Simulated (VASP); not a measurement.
# MnPt2 (Pn-3m) in VASP: single point with PBE

Aim: the single point of MnPt2 with PBE.

All numbers are computed with VASP 6.6.1; they aren't measurements. Logs are shortened: lines on timing, memory, paths and dates and some standing lists are left out, and cuts for length are marked.

## 1. The cell of the first run

Symmetry: Pn-3m, No. 224, cubic system. The conventional cell has a = 5.131 Å, b = 5.131 Å, c = 5.131 Å, α = 90.00°, β = 90.00°, γ = 90.00°. Mn (site symmetry -43m) has 4 Pt at 2.22 Å within 2.9 Å. Within 2.9 Å of Pt (site symmetry -3m) lie 2 Mn at 2.22 Å.

## 2. Single point, PBE

INCAR reads:

```
  PREC = Accurate
  ENCUT = 520
  EDIFF = 1E-6
  ISMEAR = 0
  SIGMA = 0.1
  LREAL = F
  LASPH = T
  NELM = 100
  ALGO = Normal
  ISIF = 2
  LWAVE = F
  LCHARG = F
  GGA = PE
  NBANDS = 42
```

KPOINTS reads:

```
regular mesh
0
Gamma
  4 4 4
```

POSCAR reads:

```
MnPt2
1.0
    5.1306720644      0.0000000000      0.0000000000
    0.0000000000      5.1306720644      0.0000000000
    0.0000000000      0.0000000000      5.1306720644
Mn Pt
2 4
Direct
    0.0000000000      0.0000000000      0.0000000000
    0.5000000000      0.5000000000      0.5000000000
    0.2500000000      0.2500000000      0.2500000000
    0.2500000000      0.7500000000      0.7500000000
    0.7500000000      0.7500000000      0.2500000000
    0.7500000000      0.2500000000      0.7500000000
```

Potentials or basis: VASP PAW PBE potentials, release 64 (Mn_pv, Pt).

The run is started by

```console
cat potpaw_PBE.64/Mn_pv/POTCAR potpaw_PBE.64/Pt/POTCAR > POTCAR
mpirun -np 1 vasp_std > vasp.out
```

OUTCAR:

```text
PREC = Accurate
   ENCUT = 520
   EDIFF = 1E-6
   ISMEAR = 0
   LREAL = F
   LASPH = T
   NELM = 100
   ISIF = 2
   GGA = PE

 ion  position               nearest neighbor table
   1  0.000  0.000  0.000-   3 2.22   4 2.22   5 2.22   6 2.22
   2  0.500  0.500  0.500-   3 2.22   4 2.22   5 2.22   6 2.22
   3  0.250  0.250  0.250-   1 2.22   2 2.22
   4  0.250  0.750  0.750-   1 2.22   2 2.22
   5  0.750  0.750  0.250-   1 2.22   2 2.22
   6  0.750  0.250  0.750-   1 2.22   2 2.22

  LATTYP: Found a simple cubic cell.
 ALAT       =     5.1306720644

  Lattice vectors:

 A1 = (   5.1306720644,   0.0000000000,   0.0000000000)
 A2 = (   0.0000000000,   5.1306720644,   0.0000000000)
 A3 = (   0.0000000000,   0.0000000000,   5.1306720644)

Analysis of symmetry for initial positions (statically):
=====================================================================
 Subroutine PRICEL returns:
 Original cell was already a primitive cell.

 Routine SETGRP: Setting up the symmetry group for a
 simple cubic supercell.

 Subroutine GETGRP returns: Found 48 space group operations
 (whereof 24 operations were pure point group operations)
 out of a pool of 48 trial point group operations.

The static configuration has the point symmetry T_d .
 The point group associated with its full space group is O_h .

Analysis of symmetry for dynamics (positions and initial velocities):
=====================================================================
 Subroutine PRICEL returns:
 Original cell was already a primitive cell.

 Routine SETGRP: Setting up the symmetry group for a
 simple cubic supercell.

 Subroutine GETGRP returns: Found 48 space group operations
 (whereof 24 operations were pure point group operations)
 out of a pool of 48 trial point group operations.

The dynamic configuration has the point symmetry T_d .
 The point group associated with its full space group is O_h .

 Subroutine INISYM returns: Found 48 space group operations
 (whereof 24 operations are pure point group operations),
 and found     1 'primitive' translations

----------------------------------------------------------------------------------------

                                     Primitive cell

  volume of cell :     135.0588

  direct lattice vectors                    reciprocal lattice vectors
     5.130672064  0.000000000  0.000000000     0.194906240  0.000000000  0.000000000
     0.000000000  5.130672064  0.000000000     0.000000000  0.194906240  0.000000000
     0.000000000  0.000000000  5.130672064     0.000000000  0.000000000  0.194906240

  length of vectors
     5.130672064  5.130672064  5.130672064     0.194906240  0.194906240  0.194906240

  position of ions in fractional coordinates (direct lattice)
     0.000000000  0.000000000  0.000000000
     0.500000000  0.500000000  0.500000000
     0.250000000  0.250000000  0.250000000
     0.250000000  0.750000000  0.750000000
     0.750000000  0.750000000  0.250000000
     0.750000000  0.250000000  0.750000000

  ion indices of the primitive-cell ions
   primitive index   ion index
                 1           1
                 2           2
                 3           3
                 4           4
                 5           5
                 6           6

----------------------------------------------------------------------------------------

 KPOINTS: regular mesh

Automatic generation of k-mesh.
 Grid dimensions read from file:
 generate k-points for:    4    4    4

 Generating k-lattice:

  Cartesian coordinates                     Fractional coordinates (reciprocal lattice)
     0.048726560  0.000000000  0.000000000     0.250000000  0.000000000  0.000000000
     0.000000000  0.048726560  0.000000000     0.000000000  0.250000000  0.000000000
     0.000000000  0.000000000  0.048726560     0.000000000  0.000000000  0.250000000

  Length of vectors
     0.048726560  0.048726560  0.048726560

  Shift w.r.t. Gamma in fractional coordinates (k-lattice)
     0.000000000  0.000000000  0.000000000

 Subroutine IBZKPT returns following result:
 ===========================================

 Found     10 irreducible k-points:

 Following reciprocal coordinates:
            Coordinates               Weight
  0.000000  0.000000  0.000000      1.000000
  0.250000  0.000000  0.000000      6.000000
  0.500000  0.000000  0.000000      3.000000
  0.250000  0.250000  0.000000     12.000000
  0.500000  0.250000  0.000000     12.000000
  0.500000  0.500000  0.000000      3.000000
  0.250000  0.250000  0.250000      8.000000
  0.500000  0.250000  0.250000     12.000000
  0.500000  0.500000  0.250000      6.000000
  0.500000  0.500000  0.500000      1.000000
   k-points           NKPTS =     10   k-points in BZ     NKDIM =     10   number of bands    NBANDS=     42
   number of dos      NEDOS =    301   number of ions     NIONS =      6
   total plane-waves  NPLWV =  64000
   dimension x,y,z NGX =    40 NGY =   40 NGZ =   40
   dimension x,y,z NGXF=    80 NGYF=   80 NGZF=   80
   ions per type =               2   4
   NGX,Y,Z   is equivalent  to a cutoff of  12.96, 12.96, 12.96 a.u.
   NGXF,Y,Z  is equivalent  to a cutoff of  25.92, 25.92, 25.92 a.u.
 SYSTEM =  unknown system
   PREC   = accura    normal or accurate (medium, high low for compatibility)
   ISTART =      0    job   : 0-new  1-cont  2-samecut
   ICHARG =      2    charge: 1-file 2-atom 10-const
   ISPIN  =      1    spin polarized calculation?
   LNONCOLLINEAR =      F non collinear calculations
   LSORBIT =      F    spin-orbit coupling
   LASPH  =      T    aspherical Exc in radial PAW
   ENCUT  =  520.0 eV  38.22 Ry    6.18 a.u.   9.54  9.54  9.54*2*pi/ulx,y,z
   NELM   =    100;   NELMIN=  2; NELMDL= -5     # of ELM steps
   EDIFF  = 0.1E-05   stopping-criterion for ELM
   LREAL  =      F    real-space projection
   EDIFFG = 0.1E-04   stopping-criterion for IOM
   NSW    =      0    number of steps for IOM
   IBRION =     -1    ionic relax: 0-MD 1-quasi-New 2-CG
   NFREE  =      0    steps in history (QN), initial steepest desc. (CG)
   ISIF   =      2    stress and relaxation
   ISYM   =      2    0-nonsym 1-usesym 2-fastsym
   POTIM  = 0.5000    time-step for ionic-motion
   TEBEG  =    0.0;   TEEND  =   0.0 temperature during run
   PSTRESS=    0.0 pullay stress
   NELECT =      66.0000    total number of electrons
   NUPDOWN=      -1.0000    fix difference up-down
   EMIN   =  10.00;   EMAX   =-10.00  energy-range for DOS
   EFERMI =   0.00;   METHOD = LEGACY
   ISMEAR =     0;   SIGMA  =   0.10  broadening in eV -4-tet -1-fermi 0-gaus
   EFERMI_NEDOS =   21; number of points for ismear=-14 and -15
   IALGO  =     38    algorithm
   IMIX   =      4    mixing-type and parameters
     AMIX     =   0.40;   BMIX     =  1.00
     AMIX_MAG =   1.60;   BMIX_MAG =  1.00
  volume/ion in A,a.u.               =      22.51       151.90
  Fermi-wavevector in a.u.,A,eV,Ry     =   1.289482  2.436767 22.623269  1.662763
  Thomas-Fermi vector in A             =   2.421372
   LORBIT       =      0    0 simple, 1 ext, 2 COOP (PROOUT), +10 PAW based schemes
   GGA     = PE    functional components
   LHFCALC =     F    Hartree Fock is set to
   AEXX    =    0.0000 exact exchange contribution
   IVDW    =     0    specifies the selected vdW correction
   LEPSILON=     F    determine dielectric tensor
   LRPA    =     F    only Hartree local field effects (RPA)
 non-spin polarized calculation
 Gauss-broadening in eV      SIGMA  =   0.10
  energy-cutoff  :      520.00
  volume of cell :      135.06
 maximum number of plane-waves:      3743
 NGX is ok and might be reduce to    40
   NGX = 19   NGY = 19   NGZ = 19

 number of electron      65.9999979 magnetization

 Free energy of the ion-electron system (eV)
  ---------------------------------------------------
  ext. energy  EPLUGINS =         0.00000000
  ---------------------------------------------------
  free energy    TOTEN  =       -31.41007303 eV

  energy without entropy =      -31.35476054  energy(sigma->0) =      -31.38241678

 E-fermi :   4.5139     XC(G=0): -10.4637

 val. band max:        4.4902415909   @ k =   0.5000   0.2500   0.2500
 cond. band min:       4.5762285582   @ k =   0.5000   0.2500   0.0000
 fundamental gap:      0.0859869673
 Fermi energy:         4.5139404501

 k-point     1 :       0.0000    0.0000    0.0000
  band No.  band energies     occupation
      1     -43.5320      2.00000
      2     -43.5320      2.00000
      3     -43.5320      2.00000
      4     -43.5029      2.00000
      5     -43.5029      2.00000
      6     -43.5029      2.00000
[... 34 lines left out ...]
     41       7.4921      0.00000
     42       7.6665      0.00000

 k-point     2 :       0.2500    0.0000    0.0000
  band No.  band energies     occupation
      1     -43.5315      2.00000
      2     -43.5315      2.00000
      3     -43.5277      2.00000
      4     -43.5071      2.00000
      5     -43.5033      2.00000
      6     -43.5033      2.00000
[... 34 lines left out ...]
     41       7.3574      0.00000
     42       8.1314      0.00000

 k-point     3 :       0.5000    0.0000    0.0000
  band No.  band energies     occupation
      1     -43.5310      2.00000
      2     -43.5310      2.00000
      3     -43.5174      2.00000
      4     -43.5174      2.00000
      5     -43.5037      2.00000
      6     -43.5037      2.00000
[... 34 lines left out ...]
     41       8.2960      0.00000
     42       8.2960      0.00000

 k-point     4 :       0.2500    0.2500    0.0000
  band No.  band energies     occupation
      1     -43.5316      2.00000
      2     -43.5312      2.00000
      3     -43.5243      2.00000
      4     -43.5105      2.00000
      5     -43.5036      2.00000
      6     -43.5032      2.00000
[... 34 lines left out ...]
     41       7.8771      0.00000
     42       8.4347      0.00000

 k-point     5 :       0.5000    0.2500    0.0000
  band No.  band energies     occupation
      1     -43.5311      2.00000
      2     -43.5311      2.00000
      3     -43.5174      2.00000
      4     -43.5174      2.00000
      5     -43.5037      2.00000
      6     -43.5037      2.00000
[... 34 lines left out ...]
     41       8.2661      0.00000
     42       8.2661      0.00000

 k-point     6 :       0.5000    0.5000    0.0000
  band No.  band energies     occupation
      1     -43.5312      2.00000
      2     -43.5312      2.00000
      3     -43.5174      2.00000
      4     -43.5174      2.00000
      5     -43.5036      2.00000
      6     -43.5036      2.00000
[... 34 lines left out ...]
     41       8.7731      0.00000
     42       8.7731      0.00000

 k-point     7 :       0.2500    0.2500    0.2500
  band No.  band energies     occupation
      1     -43.5315      2.00000
      2     -43.5315      2.00000
      3     -43.5239      2.00000
      4     -43.5109      2.00000
      5     -43.5033      2.00000
      6     -43.5033      2.00000
[... 34 lines left out ...]
     41       6.7786      0.00000
     42       8.2477      0.00000

 k-point     8 :       0.5000    0.2500    0.2500
  band No.  band energies     occupation
      1     -43.5314      2.00000
      2     -43.5313      2.00000
      3     -43.5245      2.00000
      4     -43.5104      2.00000
      5     -43.5035      2.00000
      6     -43.5034      2.00000
[... 34 lines left out ...]
     41       6.7995      0.00000
     42       6.9741      0.00000

 k-point     9 :       0.5000    0.5000    0.2500
  band No.  band energies     occupation
      1     -43.5315      2.00000
      2     -43.5315      2.00000
      3     -43.5276      2.00000
      4     -43.5072      2.00000
      5     -43.5033      2.00000
      6     -43.5033      2.00000
[... 34 lines left out ...]
     41       7.1627      0.00000
     42       7.7051      0.00000

 k-point    10 :       0.5000    0.5000    0.5000
  band No.  band energies     occupation
      1     -43.5318      2.00000
      2     -43.5318      2.00000
      3     -43.5318      2.00000
      4     -43.5030      2.00000
      5     -43.5030      2.00000
      6     -43.5030      2.00000
[... 34 lines left out ...]
     41       5.9660      0.00000
     42       7.2915      0.00000

------------------------ aborting loop because EDIFF is reached ----------------------------------------

  FORCE on cell =-STRESS in cart. coord.  units (eV):
  Direction    XX          YY          ZZ          XY          YZ          ZX
  --------------------------------------------------------------------------------------
  -------------------------------------------------------------------------------------
  Total        0.2942682      0.2942682      0.2942682      0.0000000     -0.0000000      0.0000000
  in kB        3.4908493      3.4908493      3.4908493      0.0000000     -0.0000000      0.0000000
  external PRESSURE =       3.4908493 kB  Pullay stress =       0.0000000 kB

 VOLUME and BASIS-vectors are now :
 -----------------------------------------------------------------------------
  energy-cutoff  :      520.00
  volume of cell :      135.06
      direct lattice vectors                 reciprocal lattice vectors
     5.130672064  0.000000000  0.000000000     0.194906240  0.000000000  0.000000000
     0.000000000  5.130672064  0.000000000     0.000000000  0.194906240  0.000000000
     0.000000000  0.000000000  5.130672064     0.000000000  0.000000000  0.194906240

 POSITION                                       TOTAL-FORCE (eV/Angst)
 -----------------------------------------------------------------------------------
      0.00000      0.00000      0.00000        -0.000000     -0.000000      0.000000
      2.56534      2.56534      2.56534        -0.000000      0.000000     -0.000000
      1.28267      1.28267      1.28267         0.000000     -0.000000     -0.000000
      1.28267      3.84800      3.84800        -0.000000      0.000000     -0.000000
      3.84800      3.84800      1.28267        -0.000000      0.000000     -0.000000
      3.84800      1.28267      3.84800        -0.000000      0.000000      0.000000
 -----------------------------------------------------------------------------------
    total drift:                                0.000000      0.000000     -0.000000

  FREE ENERGIE OF THE ION-ELECTRON SYSTEM (eV)
  ---------------------------------------------------
  free  energy   TOTEN  =       -31.4100730273 eV

  energy  without entropy=      -31.3547605384  energy(sigma->0) =      -31.38241678
```

Wall time 71 s (1 thread of Intel Xeon Platinum 8375C at 2.90GHz (Ice Lake), shared host); peak memory 0.26 GiB.

What came out:

- Free energy: -31.4101 eV
- Pressure: 0.3 GPa
- Band gap on the k mesh: zero (bands 33 and 34 overlap by 0.86 eV)

Caveat: spin-orbit coupling is left out, which moves the levels of the heavy elements; the run has no spin polarisation. Spin polarisation is off, so any magnetic state and its effect on volume and gap are missing.

The gap in the log of VASP goes by the Fermi energy; the results here count the filled bands.